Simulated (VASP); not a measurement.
Wanted: the native input for a VASP 6.6.1 run.

| Property | Result |
| --- | --- |
| Task | single point |
| Functional | r2SCAN |
| Potentials or basis | VASP PAW PBE potentials, release 64 (Zn, S) |
| Cutoff | 520 eV |
| k mesh | 6 × 6 × 4 |
| Occupations | gaussian, width 0.05 eV |
| Spin | no spin polarisation |
| Dipole correction | no |
| Further INCAR settings | ALGO = Normal; EDIFF = 1e-07; NBANDS = 26 |

ZnS:

```
Zn S
1.0
     3.81100    0.00000    0.00000
    -1.90550    3.30042    0.00000
     0.00000    0.00000    6.23400
Zn S
2 2
Direct
  0.33333 0.66667 0.00000
  0.66667 0.33333 0.50000
  0.25771 0.62886 0.39804
  0.59104 0.29552 0.89804
```

This cell differs from its parent crystal: all S atoms moved +0.263 Å, as atom 3 towards its neighbour atom 2 (Zn) at 2.314 Å.

The input as run:

POSCAR

```
ZnS
1.0
    3.8109987816      0.0000000000      0.0000000000
   -1.9054993908      3.3004217586      0.0000000000
    0.0000000000      0.0000000000      6.2340000000
Zn S
2 2
Direct
    0.3333333333      0.6666666667      0.0000000000
    0.6666666667      0.3333333333      0.5000000000
    0.2577109579      0.6288554789      0.3980448598
    0.5910442912      0.2955221456      0.8980448598
```

INCAR.step1

```
SYSTEM = ZnS
  PREC = Accurate
  ENCUT = 520
  ISMEAR = 0
  SIGMA = 0.05
  LREAL = .FALSE.
  LASPH = .TRUE.
  NELM = 60
  NBANDS = 26
  GGA = PE
  ALGO = Normal
  EDIFF = 1E-4
  LWAVE = .TRUE.
  LCHARG = .FALSE.
```

INCAR.step2

```
SYSTEM = ZnS
  PREC = Accurate
  ENCUT = 520
  EDIFF = 1E-7
  ISMEAR = 0
  SIGMA = 0.05
  LREAL = .FALSE.
  LASPH = .TRUE.
  NELM = 60
  ALGO = Normal
  ISIF = 2
  LWAVE = .FALSE.
  LCHARG = .FALSE.
  METAGGA = R2SCAN
  LMIXTAU = .TRUE.
  NBANDS = 26
  ISTART = 1
```

KPOINTS

```
regular mesh
0
G
  6 6 4
  0 0 0
```

Potentials or basis: VASP PAW PBE potentials, release 64 (Zn, S).

Launch:

```sh
$ cat potpaw_PBE.64/Zn/POTCAR potpaw_PBE.64/S/POTCAR > POTCAR
$ cp INCAR.step1 INCAR
$ mpirun -np 1 vasp_std > vasp.out
$ cp INCAR.step2 INCAR
$ mpirun -np 1 vasp_std > vasp.out
```

Results of the run:

```json
{
  "Pressure": "3.7 GPa",
  "Largest force": "3.260 eV/Å",
  "Band gap on the k mesh": "2.80 eV"
}
```

Caveat: the cell differs from its parent crystal (all S atoms moved +0.263 Å, as atom 3 towards its neighbour atom 2 (Zn) at 2.314 Å); the stress differs along the axes, from -1 to 7 GPa; the PAW data sets were made with another functional, which shifts forces and pressure a little.

Run time: 4.2 min on 1 thread of Intel(R) Xeon(R) Platinum 8124M CPU @ 3.00GHz (Skylake/Cascade Lake), with other jobs on the host, peak memory 0.25 GiB.
